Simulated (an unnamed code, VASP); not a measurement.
## Two plane-wave programs on Os

INCAR

```
SYSTEM = Os
PREC = Accurate
ENCUT = 600
EDIFF = 1E-6
ISMEAR = -1
SIGMA = 0.15
LREAL = .FALSE.
LASPH = .TRUE.
NELM = 120
ALGO = Normal
ISIF = 2
LWAVE = .FALSE.
LCHARG = .FALSE.
NBANDS = 15
GGA_COMPAT = .FALSE.
```

File KPOINTS:

```
regular mesh
0
G
  11 11 6
  0 0 0
```

POSCAR

```
Os
1.0
    2.7341000000      0.0000000000      0.0000000000
   -1.3670500000      2.3678000600      0.0000000000
    0.0000000000      0.0000000000      4.3197000000
Os
2
Direct
    0.3333333333      0.6666666667      0.2500000000
    0.6666666667      0.3333333333      0.7500000000
```

Input for the unnamed code:

```yaml
crystal:
  lattice:
    - [2.7341, 0.0, 0.0]
    - [-1.36705, 2.36780006, 0.0]
    - [0.0, 0.0, 4.3197]
  atoms:
    - { symbol: Os, position: [0.3333333333333333, 0.6666666666666666, 0.25] }
    - { symbol: Os, position: [0.6666666666666666, 0.3333333333333333, 0.75] }
accuracy: low
basis:
  ecutwfc: 500.0
kpoints:
  mp_grid:
    grid: [11, 11, 6]
hamiltonian:
  xc: lda
  pseudopotentials:
    kind: paw
scf:
  self_checks: low
  convergence:
    dr2_threshold: 1.0e-09
  lower_state_search: standard
  occupations:
    method: fermi_dirac
    width: 0.15
  initial_density:
    normalization: atom
output:
  stress: true
```

Alike in both runs: task single point; functional LDA; k mesh 11 × 11 × 6; occupations fermi-dirac, width 0.15 eV; no spin polarisation.

```csv
,VASP,unnamed code
version,VASP 6.6.1,unnamed code
potentials or method,"VASP PAW LDA potentials, release 64 (Os), cutoff 600 eV","plane waves, PAW"
valence electrons in the cell,16,32
```

|  | VASP | unnamed code | unnamed code less VASP |
| --- | --- | --- | --- |
| pressure (GPa) | -7.3 | -8.3 | -1.06 |
| traceless stress, the component that is largest in VASP (GPa) | -0.09 | -0.02 | +0.070 |

LDA's correlation is that of Perdew and Zunger in VASP and of Perdew and Wang (1992) in the unnamed code. VASP's potentials hold 16 valence electrons a cell and the unnamed code's 32, so a difference there can come from the potentials and not from the codes. The unnamed code's warnings: stress scf threshold loose.

Neither program's run includes spin-orbit coupling.
